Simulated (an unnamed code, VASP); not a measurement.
## Ta3N in VASP and in the unnamed code

File INCAR:

```
SYSTEM = Ta3N
ALGO = Normal
EDIFF = 1E-7
ENCUT = 520
GGA = PS
ISIF = 2
ISMEAR = 0
LASPH = .TRUE.
LCHARG = .FALSE.
LREAL = .FALSE.
LWAVE = .FALSE.
NBANDS = 27
NELM = 100
PREC = Accurate
SIGMA = 0.15
```

Contents of KPOINTS:

```
k-points
0
G
  18 18 8
  0 0 0
```

Contents of POSCAR:

```
Ta3N
1.0
    3.0005045962      0.0000000000      0.0000000000
   -1.5002522981      2.5985132045      0.0000000000
    0.0000000000      0.0000000000      7.4499250813
Ta N
3 1
Direct
    0.0557081757      0.0278540879      0.5273594561
    0.3890415090      0.6945207545      0.1999454421
    0.7223748424      0.3611874212      0.8547734701
    0.0000000000      0.0000000000      0.0000000000
```

Input for the unnamed code:

```yaml
crystal:
  lattice:
    - [3.0005045962, 0.0, 0.0]
    - [-1.5002522981, 2.5985132045, 0.0]
    - [0.0, 0.0, 7.4499250813]
  atoms:
    - { symbol: Ta, position: [0.0557081757, 0.0278540879, 0.5273594561] }
    - { symbol: Ta, position: [0.389041509, 0.6945207545, 0.1999454421] }
    - { symbol: Ta, position: [0.7223748424, 0.3611874212, 0.8547734701] }
    - { symbol: "N", position: [0.0, 0.0, 0.0] }
basis:
  ecutwfc: 420
kpoints:
  mp_grid: { grid: [18, 18, 8] }
hamiltonian:
  xc: pbesol
scf:
  occupations: { method: gaussian, width: 0.15 }
output:
  forces: true
  stress: true
  eigenvalues: true
```

Change from the starting cell: all Ta atoms moved -0.250 Å, as atom 1 towards its neighbour atom 2 (Ta) at 2.992 Å.

Alike in both runs: task single point; functional PBEsol; k mesh 18 × 18 × 8; occupations gaussian, width 0.15 eV; no spin polarisation.

|  | VASP | unnamed code |
| --- | --- | --- |
| version | VASP 6.6.1 | unnamed code |
| potentials or method | VASP PAW PBE potentials, release 64 (Ta_pv, N) | scalar-relativistic, plane waves, PAW |
| plane-wave cutoff (eV) | 520 | 420 |
| valence electrons in the cell | 38 | 44 |

The unnamed code gave:

```
gap on the k mesh at the Fermi level (eV)                     : none
pressure (GPa)                                                : 4.4
traceless stress, the component that is largest in VASP (GPa) : -2.47
rms of the force components (eV/Å)                            : 1.385
```

Task: Which values does VASP return?

Result: gap on the k mesh at the Fermi level (eV): none; pressure (GPa): 4.9; traceless stress, the component that is largest in VASP (GPa): -2.54; rms of the force components (eV/Å): 1.411.

VASP's potentials were made for PBE, not for PBEsol. Atom by atom the forces differ by 0.036 eV/Å (rms over components). A gap of «none» marks a metal or a gap that the smearing closes. VASP's potentials hold 38 valence electrons a cell and the unnamed code's 44, so a difference there can come from the potentials and not from the codes.

Spin-orbit coupling is off throughout.

Cost of the runs:

- unnamed code: 69 s of wall time on 1 thread of an Arm Neoverse V2, started by `dft run input.yaml --threads 1 --pin off --max-ram 2560MiB --backend cpu --events-out ev --progress --plain --runs-dir out`.

Each run was timed once on a shared host, so it is rough. A time includes anything else that the run computed. The unnamed code was a development build.
